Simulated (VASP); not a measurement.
W: single point with PBE

Crystal: W.

```xyz
1
Lattice="-1.6382 1.6382 1.6382 1.6382 -1.6382 1.6382 1.6382 1.6382 -1.6382" Properties=species:S:1:pos:R:3 pbc="T T T"
W     0.0000    0.0000    0.0000
```

| Quantity | Value |
| --- | --- |
| Program | VASP 6.6.1 |
| Task | single point |
| Functional | PBE |
| Potentials or basis | VASP PAW PBE potentials, release 64 (W_sv) |
| Cutoff | 500 eV |
| k mesh | 18 × 18 × 18 |
| Occupations | methfessel-paxton, width 0.2 eV |
| Spin | no spin polarisation |
| Dipole correction | no |
| Further INCAR settings | ALGO = Normal; EDIFF = 1e-06; NBANDS = 13 |

* Pressure: -21.5 GPa
* Band gap on the k mesh: zero (bands 7 and 8 overlap by 5.52 eV)

Levels at points of the mesh, in eV from the Fermi level:
| k point | band 5 | band 6 | band 7 | band 8 | band 9 | band 10 |
| --- | --- | --- | --- | --- | --- | --- |
| (0.00, 0.00, 0.00) | -9.04 | -1.06 | -1.06 | -1.06 | 2.02 | 2.02 |
| (0.50, 0.00, 0.00) | -5.62 | -3.09 | 0.39 | 1.87 | 2.72 | 5.28 |
| (0.50, 0.50, 0.50) | -5.04 | -5.04 | 4.46 | 4.46 | 4.46 | 7.48 |

Wall time 18 s on 1 thread of Intel(R) Xeon(R) Processor (Emerald Rapids), on a shared host, peak memory 0.17 GiB.

Caveat: the cell stands under tension; spin-orbit coupling is left out, which moves the levels of the heavy elements.
